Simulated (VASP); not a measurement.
A run of VASP 6.6.1:

INCAR

```
PREC = Accurate ; ENCUT = 500
EDIFF = 1E-7 ; ISMEAR = 0
SIGMA = 0.2 ; LREAL = False
LASPH = True ; NELM = 300
ALGO = All ; ISIF = 3
LWAVE = False ; LCHARG = False
GGA = PE ; IBRION = 2
NSW = 80 ; EDIFFG = -0.025
GGA_COMPAT = False ; NELMIN = 4
ISEARCH = 1 ; KPAR = 4
```

File KPOINTS:

```
Automatic mesh
0
Gamma
  6 6 2
```

File POSCAR:

```
Sb
1.0
    3.3396825689      0.0486158301     -0.0637402898
   -1.6277387406      2.9548889693      0.0630968349
   -0.2117903193      0.1198084340     11.1506092797
Sb
4
Direct
    0.3466367644      0.7281126268      0.3725702877
    0.3256282287      0.6684309816      0.8936568630
    0.6461625072      0.2657751685      0.1165598178
    0.6815724997      0.3376812231      0.6172130315
```

Potentials or basis: VASP PAW PBE potentials, release 64 (Sb).

Launch:

```sh
$ cat potpaw_PBE.64/Sb/POTCAR > POTCAR
$ mpirun -np 4 vasp_std > vasp.out
```

Hardware: 4 MPI ranks on Intel(R) Xeon(R) 6975P-C (Granite Rapids) (shared host).

Problem. Estimate the wall time of this run.

Solution. It took 13 min on 4 MPI ranks on Intel(R) Xeon(R) 6975P-C (Granite Rapids), on a shared host, peak memory 0.3 GiB a rank. Counts: scf iterations 1197, k points 40, ion steps 80.
